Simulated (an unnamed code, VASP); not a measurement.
# Two plane-wave programs on Co2Au

```
Au Co
1.0
     0.00000    3.36723    3.36723
     3.36723    0.00000    3.36723
     3.36723    3.36723    0.00000
Au Co
2 4
Direct
  0.00000 0.00000 0.00000
  0.25000 0.25000 0.25000
  0.62500 0.62500 0.62500
  0.12500 0.62500 0.62500
  0.62500 0.62500 0.12500
  0.62500 0.12500 0.62500
```

Alike in both runs: task single point; functional PBE; k mesh 9 × 9 × 9; occupations fermi-dirac, width 0.1176 eV; no spin polarisation.

|  | VASP | unnamed code |
| --- | --- | --- |
| version | VASP 6.6.1 | unnamed code |
| potentials or method | VASP PAW PBE potentials, release 64 (Au, Co), cutoff 600 eV | PAW plane waves |
| valence electrons in the cell | 58 | 106 |

The unnamed code gave:

| Quantity | Value |
| --- | --- |
| pressure (GPa) | 2.9 |

Task: What did VASP give for the same quantities?

Result: Pressure (GPa): 2.4.

VASP's potentials hold 58 valence electrons a cell and the unnamed code's 106, so a difference there can come from the potentials and not from the codes.

Neither program's run includes spin-orbit coupling.
